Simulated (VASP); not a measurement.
# Al2GaSb3 in VASP: a series of runs, part 2 of 2

VASP 6.6.1. Earlier steps stand in the parts before.

### Step 3. Single point, PBE

File INCAR:

```
PREC     = Accurate       # precision mode
ENCUT    = 520            # plane-wave cutoff, eV
EDIFF    = 1E-6           # SCF threshold, eV
ISMEAR   = 0              # smearing method
SIGMA    = 0.02           # smearing width, eV
LREAL    = False          # projectors in reciprocal space
LASPH    = True           # aspherical terms in the spheres
NELM     = 80             # most SCF steps
ALGO     = Normal         # electronic algorithm
ISIF     = 2              # what is computed and relaxed
LWAVE    = False          # write WAVECAR
LCHARG   = False          # write CHGCAR
GGA      = PE             # functional
NBANDS   = 26             # bands
```

File KPOINTS:

```
Automatic mesh
0
Gamma
  12 12 4
```

File POSCAR:

```
Al2GaSb3
1.0
    4.3996576291      0.0000000000      0.0000000000
   -2.1998288146      3.8102152748      0.0000000000
    0.0000000000      0.0000000000     10.7746777000
Al Ga Sb
2 1 3
Direct
    0.0000000000      0.0000000000      0.2498730000
    0.6666666667      0.3333333333      0.5838520000
    0.3333333333      0.6666666667      0.9164620000
    0.0000000000      0.0000000000      0.9997540000
    0.6666666667      0.3333333333      0.3333150000
    0.3333333333      0.6666666667      0.6667430000
```

Potentials or basis: VASP PAW PBE potentials, release 64 (Al, Ga_d, Sb).

Command:

```
$ cat potpaw_PBE.64/Al/POTCAR potpaw_PBE.64/Ga_d/POTCAR potpaw_PBE.64/Sb/POTCAR > POTCAR
$ mpirun -np 1 vasp_std > vasp.out
```

OUTCAR:

```text
PREC = Accurate
   ENCUT = 520
   EDIFF = 1E-6
   ISMEAR = 0
   LREAL = False
   LASPH = True
   NELM = 80
   ISIF = 2
   GGA = PE

 ion  position               nearest neighbor table
   1  0.000  0.000  0.250-   5 2.69   5 2.69   5 2.69   4 2.69
   2  0.667  0.333  0.584-   6 2.69   6 2.69   6 2.69   5 2.70
   3  0.333  0.667  0.916-   6 2.69   4 2.69   4 2.69   4 2.69
   4  0.000  0.000  1.000-   3 2.69   3 2.69   3 2.69   1 2.69
   5  0.667  0.333  0.333-   1 2.69   1 2.69   1 2.69   2 2.70
   6  0.333  0.667  0.667-   3 2.69   2 2.69   2 2.69   2 2.69

  LATTYP: Found a hexagonal cell.
 ALAT       =     4.3996576291
 C/A-ratio  =     2.4489809454

  Lattice vectors:

 A1 = (   4.3996576291,   0.0000000000,   0.0000000000)
 A2 = (  -2.1998288146,   3.8102152748,   0.0000000000)
 A3 = (   0.0000000000,   0.0000000000,  10.7746777000)

Analysis of symmetry for initial positions (statically):
=====================================================================
 Subroutine PRICEL returns:
 Original cell was already a primitive cell.

 Routine SETGRP: Setting up the symmetry group for a
 hexagonal supercell.

 Subroutine GETGRP returns: Found  6 space group operations
 (whereof  6 operations were pure point group operations)
 out of a pool of 24 trial point group operations.

The static configuration has the point symmetry C_3v.

Analysis of symmetry for dynamics (positions and initial velocities):
=====================================================================
 Subroutine PRICEL returns:
 Original cell was already a primitive cell.

 Routine SETGRP: Setting up the symmetry group for a
 hexagonal supercell.

 Subroutine GETGRP returns: Found  6 space group operations
 (whereof  6 operations were pure point group operations)
 out of a pool of 24 trial point group operations.

The dynamic configuration has the point symmetry C_3v.

 Subroutine INISYM returns: Found  6 space group operations
 (whereof  6 operations are pure point group operations),
 and found     1 'primitive' translations

----------------------------------------------------------------------------------------

                                     Primitive cell

  volume of cell :     180.6228

  direct lattice vectors                    reciprocal lattice vectors
     4.399657629  0.000000000  0.000000000     0.227290413  0.131226181  0.000000000
    -2.199828815  3.810215275  0.000000000     0.000000000  0.262452362  0.000000000
     0.000000000  0.000000000 10.774677700     0.000000000  0.000000000  0.092810201

  length of vectors
     4.399657629  4.399657629 10.774677700     0.262452362  0.262452362  0.092810201

  position of ions in fractional coordinates (direct lattice)
     0.000000000  0.000000000  0.249873000
     0.666666667  0.333333333  0.583852000
     0.333333333  0.666666667  0.916462000
     0.000000000  0.000000000  0.999754000
     0.666666667  0.333333333  0.333315000
     0.333333333  0.666666667  0.666743000

  ion indices of the primitive-cell ions
   primitive index   ion index
                 1           1
                 2           2
                 3           3
                 4           4
                 5           5
                 6           6

[... 30 lines left out ...]
  0.166667  0.000000  0.000000      6.000000
  0.250000 -0.000000  0.000000      6.000000
  0.333333  0.000000  0.000000      6.000000
  0.416667  0.000000  0.000000      6.000000
[... 16 lines left out ...]
  0.166667  0.000000  0.250000      6.000000
  0.000000  0.166667  0.250000      6.000000
 [... further k-points ...]
   k-points           NKPTS =     69   k-points in BZ     NKDIM =     69   number of bands    NBANDS=     26
   number of dos      NEDOS =    301   number of ions     NIONS =      6
   total plane-waves  NPLWV = 103680
   dimension x,y,z NGX =    36 NGY =   36 NGZ =   80
   dimension x,y,z NGXF=    72 NGYF=   72 NGZF=  160
   ions per type =               2   1   3
   NGX,Y,Z   is equivalent  to a cutoff of  13.60, 13.60, 12.34 a.u.
   NGXF,Y,Z  is equivalent  to a cutoff of  27.21, 27.21, 24.69 a.u.
 SYSTEM =  unknown system
   PREC   = accura    normal or accurate (medium, high low for compatibility)
   ISTART =      0    job   : 0-new  1-cont  2-samecut
   ICHARG =      2    charge: 1-file 2-atom 10-const
   ISPIN  =      1    spin polarized calculation?
   LNONCOLLINEAR =      F non collinear calculations
   LSORBIT =      F    spin-orbit coupling
   LASPH  =      T    aspherical Exc in radial PAW
   ENCUT  =  520.0 eV  38.22 Ry    6.18 a.u.   8.18  8.18 20.03*2*pi/ulx,y,z
   NELM   =     80;   NELMIN=  2; NELMDL= -5     # of ELM steps
   EDIFF  = 0.1E-05   stopping-criterion for ELM
   LREAL  =      F    real-space projection
   EDIFFG = 0.1E-04   stopping-criterion for IOM
   NSW    =      0    number of steps for IOM
   IBRION =     -1    ionic relax: 0-MD 1-quasi-New 2-CG
   NFREE  =      0    steps in history (QN), initial steepest desc. (CG)
   ISIF   =      2    stress and relaxation
   ISYM   =      2    0-nonsym 1-usesym 2-fastsym
   POTIM  = 0.5000    time-step for ionic-motion
   TEBEG  =    0.0;   TEEND  =   0.0 temperature during run
   PSTRESS=    0.0 pullay stress
   NELECT =      34.0000    total number of electrons
   NUPDOWN=      -1.0000    fix difference up-down
   EMIN   =  10.00;   EMAX   =-10.00  energy-range for DOS
   EFERMI =   0.00;   METHOD = LEGACY
   ISMEAR =     0;   SIGMA  =   0.02  broadening in eV -4-tet -1-fermi 0-gaus
   EFERMI_NEDOS =   21; number of points for ismear=-14 and -15
   IALGO  =     38    algorithm
   IMIX   =      4    mixing-type and parameters
     AMIX     =   0.40;   BMIX     =  1.00
     AMIX_MAG =   1.60;   BMIX_MAG =  1.00
  volume/ion in A,a.u.               =      30.10       203.15
  Fermi-wavevector in a.u.,A,eV,Ry     =   0.938232  1.773001 11.976927  0.880279
  Thomas-Fermi vector in A             =   2.065423
   LORBIT       =      0    0 simple, 1 ext, 2 COOP (PROOUT), +10 PAW based schemes
   GGA     = PE    functional components
   LHFCALC =     F    Hartree Fock is set to
   AEXX    =    0.0000 exact exchange contribution
   IVDW    =     0    specifies the selected vdW correction
   LEPSILON=     F    determine dielectric tensor
   LRPA    =     F    only Hartree local field effects (RPA)
 non-spin polarized calculation
 Gauss-broadening in eV      SIGMA  =   0.02
  energy-cutoff  :      520.00
  volume of cell :      180.62
 maximum number of plane-waves:      4907
 NGX is ok and might be reduce to    36

 number of electron      33.9999997 magnetization

 Free energy of the ion-electron system (eV)
  ---------------------------------------------------
  ext. energy  EPLUGINS =         0.00000000
  ---------------------------------------------------
  free energy    TOTEN  =       -23.79297354 eV

  energy without entropy =      -23.79297354  energy(sigma->0) =      -23.79297354

 E-fermi :   4.5202     XC(G=0):  -8.6165

 val. band max:        4.4126560056   @ k =   0.0000   0.0000   0.0000
 cond. band min:       4.7997208458   @ k =   0.0000   0.0000   0.0000
 fundamental gap:      0.3870648402
 Fermi energy:         4.5201704303

 k-point     1 :       0.0000    0.0000    0.0000
  band No.  band energies     occupation
      1     -10.3540      2.00000
      2     -10.3382      2.00000
      3     -10.3382      2.00000
      4     -10.3012      2.00000
      5     -10.3012      2.00000
      6      -6.3309      2.00000
[... 685 lines left out ...]
     25       8.5227      0.00000
     26       8.5535      0.00000

 [... further k-points ...]

------------------------ aborting loop because EDIFF is reached ----------------------------------------

  FORCE on cell =-STRESS in cart. coord.  units (eV):
  Direction    XX          YY          ZZ          XY          YZ          ZX
  --------------------------------------------------------------------------------------
  -------------------------------------------------------------------------------------
  Total        0.1627653      0.1627653      0.1597202     -0.0000000      0.0000000     -0.0000000
  in kB        1.4437759      1.4437759      1.4167649     -0.0000000      0.0000000     -0.0000000
  external PRESSURE =       1.4347722 kB  Pullay stress =       0.0000000 kB

 VOLUME and BASIS-vectors are now :
 -----------------------------------------------------------------------------
  energy-cutoff  :      520.00
  volume of cell :      180.62
      direct lattice vectors                 reciprocal lattice vectors
     4.399657629  0.000000000  0.000000000     0.227290413  0.131226181  0.000000000
    -2.199828815  3.810215275  0.000000000     0.000000000  0.262452362  0.000000000
     0.000000000  0.000000000 10.774677700     0.000000000  0.000000000  0.092810201

 POSITION                                       TOTAL-FORCE (eV/Angst)
 -----------------------------------------------------------------------------------
      0.00000      0.00000      2.69230         0.000000      0.000000     -0.002559
      2.19983      1.27007      6.29082         0.000000      0.000000     -0.000485
     -0.00000      2.54014      9.87458        -0.000000     -0.000000      0.001699
      0.00000      0.00000     10.77203         0.000000      0.000000     -0.007987
      2.19983      1.27007      3.59136         0.000000     -0.000000      0.000166
     -0.00000      2.54014      7.18394         0.000000     -0.000000      0.009166
 -----------------------------------------------------------------------------------
    total drift:                               -0.000000      0.000000      0.000238

  FREE ENERGIE OF THE ION-ELECTRON SYSTEM (eV)
  ---------------------------------------------------
  free  energy   TOTEN  =       -23.7929735366 eV

  energy  without entropy=      -23.7929735366  energy(sigma->0) =      -23.79297354
```

Wall time 10 min (1 thread of Oxide Virtual Turin-like, shared host); peak memory 0.47 GiB.

What came out:

```yaml
Free_energy: -23.7930 eV
Pressure: 0.1 GPa
Largest_force: 0.009 eV/Å
Band_gap_on_the_k_mesh: 0.39 eV
```

Forces on the atoms (eV/Å):
```
Al   0.000  0.000 -0.003
Al   0.000  0.000  0.000
Ga   0.000  0.000  0.002
Sb   0.000  0.000 -0.008
Sb   0.000  0.000  0.000
Sb   0.000  0.000  0.009
```

Caveat: semilocal functionals underestimate gaps, and a narrow one can read as zero; spin-orbit coupling is left out, which moves the levels of the heavy elements. A k mesh can miss the band edges.
